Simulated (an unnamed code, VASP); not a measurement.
## Two plane-wave programs on Ru2F

```
Ru F
1.0
     3.39809   -1.33375    0.00984
     3.39809    1.33375    0.00984
    -1.01679    0.00000    4.34622
Ru F
2 1
Cartesian
  1.9653 0.0000 1.4751
  3.8141 0.0000 2.8908
  0.0000 0.0000 0.0000
```

Change from the starting cell: the structure that the rattled cell fell into.

Alike in both runs: functional PBE; k mesh 18 × 18 × 10; occupations gaussian, width 0.1 eV; no spin polarisation.

The unnamed code relaxed the structure, and its values are those at the end. VASP's run is a single point on that final structure, the one shown.

|  | VASP | unnamed code |
| --- | --- | --- |
| version | VASP 6.6.1 | unnamed code |
| potentials or method | VASP PAW PBE potentials, release 64 (Ru_pv, F) | scalar-relativistic, plane waves, PAW |
| plane-wave cutoff (eV) | 520 | 420 |
| valence electrons in the cell | 35 | 39 |

```csv
,VASP,unnamed code,unnamed code less VASP
gap on the k mesh at the Fermi level (eV),none,none,-
pressure (GPa),0.1,0.0,-0.06
rms of the force components (eV/Å),0.027,0.001,-0.0255
```

A gap of «none» marks a metal or a gap that the smearing closes. VASP's potentials hold 35 valence electrons a cell and the unnamed code's 39, so a difference there can come from the potentials and not from the codes.

Time and hardware:

|  | unnamed code | VASP |
| --- | --- | --- |
| wall time | 221 s | not given |
| run on | 1 thread | 1 core |
| processor | Intel Xeon Platinum 8488C (Sapphire Rapids) | AMD EPYC 7R13 |
| launch command | `dft run input.yaml --threads 1 --pin off --max-ram 2560MiB --backend cpu --events-out ev --progress --plain --runs-dir out` | `mpirun -np 1 vasp_std > vasp.out` |

Each run was timed once on a host shared with other jobs, which can slow it. The unnamed code's time covers its whole relaxation, of 8 steps. The unnamed code was a development build. These times show the scale of the cost.
